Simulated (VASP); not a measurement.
# RaB (Fm-3m) in VASP: single point with PBEsol

Aim: the single point of RaB with PBEsol.

Program: VASP 6.6.1. These are calculated values, not measurements. Logs are shortened: lines on timing, memory, paths and dates and some standing lists are left out, and cuts for length are marked.

## Step 1: The cell of the first run

Symmetry: Fm-3m, No. 225, cubic system. Conventional cell: a = 6.147 Å, b = 6.147 Å, c = 6.147 Å, α = 90.00°, β = 90.00°, γ = 90.00°. Ra (site symmetry m-3m) has 6 B at 3.07 Å within 4.0 Å. Within 4.0 Å of B (site symmetry m-3m) lie 6 Ra at 3.07 Å.

## Step 2: Single point, PBEsol

POSCAR

```
RaB
1.0
    0.0000000000      3.0735082716      3.0735082716
    3.0735082716      0.0000000000      3.0735082716
    3.0735082716      3.0735082716      0.0000000000
Ra B
1 1
Direct
    0.5000000000      0.5000000000      0.5000000000
    0.0000000000      0.0000000000      0.0000000000
```

INCAR.step1

```
  ALGO = Normal
  EDIFF = 1E-6
  ENCUT = 520
  GGA = PS
  ISIF = 2
  ISMEAR = 0
  LASPH = T
  LCHARG = T
  LREAL = F
  LWAVE = F
  NBANDS = 14
  NELM = 100
  PREC = Accurate
  SIGMA = 0.05
```

KPOINTS.step1

```
k-points
0
Gamma
  8 8 8
```

INCAR.step2

```
  ALGO = Normal
  EDIFF = 1E-6
  ENCUT = 520
  GGA = PS
  ICHARG = 11
  ISIF = 2
  ISMEAR = -5
  LASPH = T
  LCHARG = F
  LORBIT = 11
  LREAL = F
  LWAVE = F
  NBANDS = 14
  NEDOS = 2001
  NELM = 100
  PREC = Accurate
  SIGMA = 0.05
```

KPOINTS.step2

```
k-points
0
Gamma
  12 12 12
```

Potentials or basis: VASP PAW PBE potentials, release 64 (Ra_sv, B).

Started as:

```sh
$ cat potpaw_PBE.64/Ra_sv/POTCAR potpaw_PBE.64/B/POTCAR > POTCAR
$ cp INCAR.step1 INCAR
$ cp KPOINTS.step1 KPOINTS
$ mpirun -np 1 vasp_std > vasp.out
$ cp INCAR.step2 INCAR
$ cp KPOINTS.step2 KPOINTS
$ mpirun -np 1 vasp_std > vasp.out
```

OUTCAR:

```text
EDIFF = 1E-6
   ENCUT = 520
   GGA = PS
   ICHARG = 11
   ISIF = 2
   ISMEAR = -5
   LASPH = T
   LORBIT = 11
   LREAL = F
   NELM = 100
   PREC = Accurate

 ion  position               nearest neighbor table
   1  0.500  0.500  0.500-
   2  0.000  0.000  0.000-

  LATTYP: Found a face centered cubic cell.
 ALAT       =     6.1470165432

  Lattice vectors:

 A1 = (   0.0000000000,   3.0735082716,   3.0735082716)
 A2 = (   3.0735082716,   0.0000000000,   3.0735082716)
 A3 = (   3.0735082716,   3.0735082716,   0.0000000000)

Analysis of symmetry for initial positions (statically):
=====================================================================
 Subroutine PRICEL returns:
 Original cell was already a primitive cell.

 Routine SETGRP: Setting up the symmetry group for a
 face centered cubic supercell.

 Subroutine GETGRP returns: Found 48 space group operations
 (whereof 48 operations were pure point group operations)
 out of a pool of 48 trial point group operations.

The static configuration has the point symmetry O_h .

Analysis of symmetry for dynamics (positions and initial velocities):
=====================================================================
 Subroutine PRICEL returns:
 Original cell was already a primitive cell.

 Routine SETGRP: Setting up the symmetry group for a
 face centered cubic supercell.

 Subroutine GETGRP returns: Found 48 space group operations
 (whereof 48 operations were pure point group operations)
 out of a pool of 48 trial point group operations.

The dynamic configuration has the point symmetry O_h .

 Subroutine INISYM returns: Found 48 space group operations
 (whereof 48 operations are pure point group operations),
 and found     1 'primitive' translations

----------------------------------------------------------------------------------------

                                     Primitive cell

  volume of cell :      58.0675

  direct lattice vectors                    reciprocal lattice vectors
     0.000000000  3.073508272  3.073508272    -0.162680545  0.162680545  0.162680545
     3.073508272  0.000000000  3.073508272     0.162680545 -0.162680545  0.162680545
     3.073508272  3.073508272  0.000000000     0.162680545  0.162680545 -0.162680545

  length of vectors
     4.346597082  4.346597082  4.346597082     0.281770969  0.281770969  0.281770969

  position of ions in fractional coordinates (direct lattice)
     0.500000000  0.500000000  0.500000000
     0.000000000  0.000000000  0.000000000

  ion indices of the primitive-cell ions
   primitive index   ion index
                 1           1
                 2           2

----------------------------------------------------------------------------------------

 KPOINTS: k-points

Automatic generation of k-mesh.
 Grid dimensions read from file:
 generate k-points for:   12   12   12

 Generating k-lattice:

  Cartesian coordinates                     Fractional coordinates (reciprocal lattice)
    -0.013556712  0.013556712  0.013556712     0.083333333  0.000000000  0.000000000
     0.013556712 -0.013556712  0.013556712     0.000000000  0.083333333  0.000000000
     0.013556712  0.013556712 -0.013556712     0.000000000  0.000000000  0.083333333

  Length of vectors
     0.023480914  0.023480914  0.023480914

  Shift w.r.t. Gamma in fractional coordinates (k-lattice)
     0.000000000  0.000000000  0.000000000

 TETIRR: Found    247 inequivalent tetrahedra from    10368

 Subroutine IBZKPT returns following result:
 ===========================================

 Found     72 irreducible k-points:

 Following reciprocal coordinates:
            Coordinates               Weight
  0.000000  0.000000  0.000000      1.000000
  0.083333  0.000000  0.000000      8.000000
  0.166667  0.000000  0.000000      8.000000
  0.250000  0.000000  0.000000      8.000000
  0.333333  0.000000  0.000000      8.000000
  0.416667  0.000000  0.000000      8.000000
[... 16 lines left out ...]
  0.500000  0.166667  0.000000     24.000000
 -0.416667  0.166667  0.000000     24.000000
 [... further k-points ...]
   k-points           NKPTS =     72   k-points in BZ     NKDIM =     72   number of bands    NBANDS=     14
   number of dos      NEDOS =   2001   number of ions     NIONS =      2
   total plane-waves  NPLWV =  32768
   dimension x,y,z NGX =    32 NGY =   32 NGZ =   32
   dimension x,y,z NGXF=    64 NGYF=   64 NGZF=   64
   ions per type =               1   1
   NGX,Y,Z   is equivalent  to a cutoff of  12.24, 12.24, 12.24 a.u.
   NGXF,Y,Z  is equivalent  to a cutoff of  24.48, 24.48, 24.48 a.u.
 SYSTEM =  unknown system
   PREC   = accura    normal or accurate (medium, high low for compatibility)
   ISTART =      0    job   : 0-new  1-cont  2-samecut
   ICHARG =     11    charge: 1-file 2-atom 10-const
   ISPIN  =      1    spin polarized calculation?
   LNONCOLLINEAR =      F non collinear calculations
   LSORBIT =      F    spin-orbit coupling
   LASPH  =      T    aspherical Exc in radial PAW
   ENCUT  =  520.0 eV  38.22 Ry    6.18 a.u.   8.08  8.08  8.08*2*pi/ulx,y,z
   NELM   =    100;   NELMIN=  2; NELMDL=  0     # of ELM steps
   EDIFF  = 0.1E-05   stopping-criterion for ELM
   LREAL  =      F    real-space projection
   EDIFFG = 0.1E-04   stopping-criterion for IOM
   NSW    =      0    number of steps for IOM
   IBRION =     -1    ionic relax: 0-MD 1-quasi-New 2-CG
   NFREE  =      0    steps in history (QN), initial steepest desc. (CG)
   ISIF   =      2    stress and relaxation
   ISYM   =      2    0-nonsym 1-usesym 2-fastsym
   POTIM  = 0.5000    time-step for ionic-motion
   TEBEG  =    0.0;   TEEND  =   0.0 temperature during run
   PSTRESS=    0.0 pullay stress
   NELECT =      13.0000    total number of electrons
   NUPDOWN=      -1.0000    fix difference up-down
   EMIN   =  10.00;   EMAX   =-10.00  energy-range for DOS
   EFERMI =   0.00;   METHOD = LEGACY
   ISMEAR =    -5;   SIGMA  =   0.05  broadening in eV -4-tet -1-fermi 0-gaus
   EFERMI_NEDOS =   21; number of points for ismear=-14 and -15
   IALGO  =     38    algorithm
   IMIX   =      4    mixing-type and parameters
     AMIX     =   0.40;   BMIX     =  1.00
     AMIX_MAG =   1.60;   BMIX_MAG =  1.00
  volume/ion in A,a.u.               =      29.03       195.93
  Fermi-wavevector in a.u.,A,eV,Ry     =   0.994058  1.878497 13.444605  0.988151
  Thomas-Fermi vector in A             =   2.125982
   LORBIT       =     11    0 simple, 1 ext, 2 COOP (PROOUT), +10 PAW based schemes
   GGA     = PS    functional components
   LHFCALC =     F    Hartree Fock is set to
   AEXX    =    0.0000 exact exchange contribution
   IVDW    =     0    specifies the selected vdW correction
   LEPSILON=     F    determine dielectric tensor
   LRPA    =     F    only Hartree local field effects (RPA)
 non-spin polarized calculation
 Fermi weights with tetrahedron method with Bloechl corrections
  energy-cutoff  :      520.00
  volume of cell :       58.07
 maximum number of plane-waves:      1588

 number of electron      13.0000000 magnetization

 Free energy of the ion-electron system (eV)
  ---------------------------------------------------
  ext. energy  EPLUGINS =         0.00000000
  ---------------------------------------------------
  free energy    TOTEN  =        -5.82380556 eV

  energy without entropy =       -5.82380556  energy(sigma->0) =       -5.82380556

 E-fermi :   3.7066     XC(G=0):  -9.3154

 val. band max:        3.7407738661   @ k =  -0.4167   0.4167   0.0000
 cond. band min:       3.7032589731   @ k =   0.3333   0.0833   0.0000
 fundamental gap:     -0.0375148930
 Fermi energy:         3.7065674869

 k-point     1 :       0.0000    0.0000    0.0000
  band No.  band energies     occupation
      1     -25.6815      2.00000
      2      -7.0981      2.00000
      3      -7.0981      2.00000
      4      -7.0981      2.00000
      5      -2.7771      2.00000
      6       4.7886      0.00000
      7       4.7886      0.00000
      8       4.7886      0.00000
      9       6.5458      0.00000
     10       6.5458      0.00000
     11       6.5458      0.00000
     12       8.0015      0.00000
     13       8.3973      0.00000
     14       8.3973      0.00000

 k-point     2 :       0.0833    0.0000    0.0000
  band No.  band energies     occupation
      1     -25.6773      2.00000
      2      -7.2211      2.00000
      3      -7.1051      2.00000
      4      -7.1051      2.00000
      5      -2.6025      2.00000
      6       4.4395     -0.16417
      7       4.5944      0.00000
      8       4.5944      0.00000
      9       6.5101      0.00000
     10       6.6788      0.00000
     11       6.6788      0.00000
     12       8.3071      0.00000
     13       8.6975      0.00000
     14       8.6976      0.00000

 k-point     3 :       0.1667    0.0000    0.0000
  band No.  band energies     occupation
      1     -25.6657      2.00000
      2      -7.5209      2.00000
      3      -7.1241      2.00000
      4      -7.1241      2.00000
      5      -2.1539      2.00000
      6       3.7094      1.43221
      7       4.1754      0.00000
      8       4.1754      0.00000
      9       6.4902      0.00000
     10       7.0417      0.00000
     11       7.0417      0.00000
     12       9.0252      0.00000
     13       9.4565      0.00000
     14       9.4565      0.00000
[... 324 lines left out ...]
 k-point    23 :       0.5000    0.1667    0.0000
  band No.  band energies     occupation
      1     -25.6122      2.00000
      2      -8.2989      2.00000
      3      -7.4085      2.00000
      4      -7.2847      2.00000
      5      -0.8029      2.00000
      6       2.0719      2.00000
      7       3.4870      2.07104
      8       3.5614      1.68346
      9       6.9470      0.00000
     10       9.1108      0.00000
     11       9.9955      0.00000
     12      10.1441      0.00000
     13      10.9438      0.00000
     14      11.9741      0.00000

 k-point    24 :      -0.4167    0.1667    0.0000
  band No.  band energies     occupation
      1     -25.6111      2.00000
      2      -8.3131      2.00000
      3      -7.4550      2.00000
      4      -7.2499      2.00000
      5      -0.6775      2.00000
      6       1.9102      2.00000
      7       3.3070      2.00000
      8       3.6554      1.25001
      9       7.7413      0.00000
     10       8.3758      0.00000
     11       9.1842      0.00000
     12      10.6350      0.00000
     13      11.5128      0.00000
     14      11.7794      0.00000

 [... further k-points ...]

------------------------ aborting loop because EDIFF is reached ----------------------------------------

  FORCE on cell =-STRESS in cart. coord.  units (eV):
  Direction    XX          YY          ZZ          XY          YZ          ZX
  --------------------------------------------------------------------------------------
  -------------------------------------------------------------------------------------
  Total        0.0712878      0.0712878      0.0712878      0.0000000      0.0000000      0.0000000
  in kB        1.9669472      1.9669472      1.9669472      0.0000000      0.0000000      0.0000000
  external PRESSURE =       1.9669472 kB  Pullay stress =       0.0000000 kB

 VOLUME and BASIS-vectors are now :
 -----------------------------------------------------------------------------
  energy-cutoff  :      520.00
  volume of cell :       58.07
      direct lattice vectors                 reciprocal lattice vectors
     0.000000000  3.073508272  3.073508272    -0.162680545  0.162680545  0.162680545
     3.073508272  0.000000000  3.073508272     0.162680545 -0.162680545  0.162680545
     3.073508272  3.073508272  0.000000000     0.162680545  0.162680545 -0.162680545

 POSITION                                       TOTAL-FORCE (eV/Angst)
 -----------------------------------------------------------------------------------
      3.07351      3.07351      3.07351         0.000000      0.000000      0.000000
      0.00000      0.00000      0.00000        -0.000000     -0.000000     -0.000000
 -----------------------------------------------------------------------------------
    total drift:                                0.000000     -0.000000      0.000000

  FREE ENERGIE OF THE ION-ELECTRON SYSTEM (eV)
  ---------------------------------------------------
  free  energy   TOTEN  =        -5.8238055577 eV

  energy  without entropy=       -5.8238055577  energy(sigma->0) =       -5.82380556

 total charge

# of ion       s       p       d       f       tot
--------------------------------------------------
    1        2.019   5.152   0.314   0.035   7.520
    2        0.812   0.713   0.000   0.000   1.525
--------------------------------------------------
tot          2.831   5.865   0.314   0.035   9.045
```

It took 22 s on 1 thread of Intel Xeon 6975P-C (Granite Rapids), shared host; peak memory 0.22 GiB.

Results:

```yaml
Valence_electrons_inside_the_program's_atomic_spheres: Ra 7.52; B 1.52
```

Caveat: the PAW data sets were made with another functional, which shifts forces and pressure a little; spin-orbit coupling is left out, which moves the levels of the heavy elements; an odd number of electrons without spin polarisation forces a metal; a magnetic or distorted state may lie lower.
